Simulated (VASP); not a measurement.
Rb2AlH4, 7 atoms in the cell. The structure is hexagonal, space group P6/mmm (No. 191). Conventional cell: a = 7.053 Å, b = 7.053 Å, c = 6.308 Å, α = 90.00°, β = 90.00°, γ = 120.00°. Within 3.7 Å of Rb (site symmetry -6m2) lie 4 H at 2.78 to 3.53 Å. Within 5.4 Å of Al (site symmetry 6/mmm) lie 12 H at 4.09 Å and 12 Rb at 5.15 Å. H (site symmetry 3m) has 1 H at 0.75 Å within 1.0 Å. 

* Program: VASP 6.6.1
* Task: single point
* Functional: PBE
* Potentials or basis: VASP PAW PBE potentials, release 64 (Rb_sv, Al, H)
* Cutoff: 500 eV
* k mesh: 6 × 6 × 6
* Occupations: gaussian, width 0.1 eV
* Spin: no spin polarisation
* Dipole correction: no
* Further INCAR settings: ALGO = Normal; EDIFF = 1e-06; NBANDS = 22

Potentials or basis: VASP PAW PBE potentials, release 64 (Rb_sv, Al, H).

Launch:

```sh
$ cat potpaw_PBE.64/Rb_sv/POTCAR potpaw_PBE.64/Al/POTCAR potpaw_PBE.64/H/POTCAR > POTCAR
$ mpirun -np 1 vasp_std > vasp.out
```

Hardware: 1 thread of Intel(R) Xeon(R) Processor (Emerald Rapids) (shared host).

Estimate the wall time of this run.

Wall time 2.2 min on 1 thread of Intel(R) Xeon(R) Processor (Emerald Rapids) (shared host), peak memory 0.45 GiB. Counts: scf iterations 13, k points 28.
